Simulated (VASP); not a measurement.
Input of a VASP 6.6.1 run:

Contents of INCAR:

```
SYSTEM = Cd4TeO3
ALGO     = Normal         ! electronic algorithm
EDIFF    = 1E-6           ! SCF threshold, eV
ENCUT    = 600            ! plane-wave cutoff, eV
GGA      = PE             ! functional
GGA_COMPAT= .FALSE.      
ISIF     = 2              ! what is computed and relaxed
ISMEAR   = 0              ! smearing method
LASPH    = .TRUE.         ! aspherical terms in the spheres
LCHARG   = .TRUE.         ! write CHGCAR
LELF     = .TRUE.         ! ELF
LREAL    = .FALSE.        ! projectors in reciprocal space
LVHAR    = .TRUE.       
LWAVE    = .FALSE.        ! write WAVECAR
NBANDS   = 46             ! bands
NELM     = 120            ! most SCF steps
PREC     = Accurate       ! precision mode
SIGMA    = 0.15           ! smearing width, eV
```

KPOINTS

```
k-points
0
G
  3 3 3
  0 0 0
```

POSCAR

```
Cd4TeO3
1.0
   -2.7049013794      2.7049013794      4.8651997691
    2.7049013794     -2.7049013794      4.8651997691
    2.7049013794      2.7049013794     -4.8651997691
Cd Te O
4 1 3
Direct
    0.5000000000      0.0000000000      0.5000000000
    0.0000000000      0.5000000000      0.5000000000
    0.7817472844      0.7817472844      0.0000000000
    0.2182527156      0.2182527156      0.0000000000
    0.5000000000      0.5000000000      0.0000000000
    0.2500000000      0.7500000000      0.5000000000
    0.7500000000      0.2500000000      0.5000000000
    0.0000000000      0.0000000000      0.0000000000
```

Potentials or basis: VASP PAW PBE potentials, release 64 (Cd, Te, O).

Run with:

```bash
$ cat potpaw_PBE.64/Cd/POTCAR potpaw_PBE.64/Te/POTCAR potpaw_PBE.64/O/POTCAR > POTCAR
$ mpirun -np 1 vasp_std > vasp.out
```

Task: Predict the band gap on the k mesh.

Result: Zero (filled and empty bands touch).

Task: Predict the largest force.

Result: 0.077 eV/Å.

Task: Estimate the pressure.

Result: 0.7 GPa.

Forces on the atoms (eV/Å):
```
Cd   0.000  0.000  0.000
Cd   0.000  0.000  0.000
Cd   0.000  0.000 -0.077
Cd   0.000  0.000  0.077
Te   0.000  0.000  0.000
O    0.000  0.000  0.000
O    0.000  0.000  0.000
O    0.000  0.000  0.000
```

Caveat: the k points lie up to 0.44 Å⁻¹ apart; semilocal functionals underestimate gaps, and a narrow one can read as zero; spin-orbit coupling is left out, which moves the levels of the heavy elements.

Timing: the PBE single point behind this (8 atoms in its input) took 2 min on one MPI rank of Intel Xeon 8481C. The host was shared with other jobs.
